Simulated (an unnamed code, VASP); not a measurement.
# Two plane-wave programs on InP

Contents of INCAR:

```
SYSTEM = InP
  PREC = Accurate
  ENCUT = 400
  EDIFF = 1E-6
  ISMEAR = 0
  SIGMA = 0.05
  LREAL = .False.
  LASPH = .True.
  NELM = 120
  ALGO = Normal
  ISIF = 2
  LWAVE = .False.
  LCHARG = .False.
  LDIPOL = .True.
  IDIPOL = 3
  DIPOL = 0.5 0.5 0.412
  GGA = PE
  IVDW = 12
  NBANDS = 26
  GGA_COMPAT = .False.
  NELMDL = -8
```

KPOINTS

```
regular mesh
0
Gamma
  9 9 1
  0 0 0
```

POSCAR

```
InP
1.0
    4.2027845881      0.0000000000      0.0000000000
   -2.1013922941      3.6397182199      0.0000000000
    0.0000000000      0.0000000000     18.5084778349
In P
2 2
Direct
    0.3333333333      0.6666666667      0.2703754983
    0.0000000000      1.0000000000      0.5818132604
    0.6666666667      0.3333333333      0.2431318253
    0.3333333333      0.6666666667      0.5545695875
```

Input for the unnamed code:

```yaml
crystal:
  lattice:
    - [4.2027845881, 0.0, 0.0]
    - [-2.1013922941, 3.6397182199, 0.0]
    - [0.0, 0.0, 18.5084778349]
  atoms:
    - { symbol: In, position: [0.3333333333, 0.6666666667, 0.2703754983] }
    - { symbol: P, position: [0.6666666667, 0.3333333333, 0.2431318253] }
    - { symbol: In, position: [0.0, 1.0, 0.5818132604] }
    - { symbol: P, position: [0.3333333333, 0.6666666667, 0.5545695875] }
basis:
  ecutwfc: 420
kpoints:
  mp_grid: { grid: [9, 9, 1] }
hamiltonian:
  xc: pbe
  pseudopotentials: { kind: paw, paw: { folder: soft_1 } }
  dispersion: d3bj
scf:
  occupations: { method: gaussian, width: 0.05 }
output:
  forces: true
  eigenvalues: true
efield:
  axis: 3
  dipole_correction: true
  ramp_width: 0.04
```

Alike in both runs: task single point; functional PBE; dispersion D3(BJ); k mesh 9 × 9 × 1; occupations gaussian, width 0.05 eV; no spin polarisation.

|  | VASP | unnamed code |
| --- | --- | --- |
| version | VASP 6.6.1 | unnamed code |
| potentials or method | VASP PAW PBE potentials, release 64 (In_d, P), cutoff 400 eV | scalar-relativistic, plane waves, PAW |
| valence electrons in the cell | 36 | 36 |

```csv
,VASP,unnamed code,unnamed code less VASP
gap on the k mesh at the Fermi level (eV),0.14,0.13,-0.010
least direct gap on the mesh (eV),0.30,0.31,+0.002
rms of the force components (eV/Å),0.019,0.019,+0.0004
```

Cost of the runs:

- unnamed code: 4.7 s of wall time on 1 thread of an Intel Xeon 6975P-C (Granite Rapids), started by `dft run input.yaml --threads 1 --pin off --max-ram 3072MiB --backend cpu --events-out ev --progress --plain --runs-dir out`.

Each time is that of a single run on a shared host, so it is rough. A run may also have computed things that aren't shown. The unnamed code was a development build. These times show the scale of the cost.
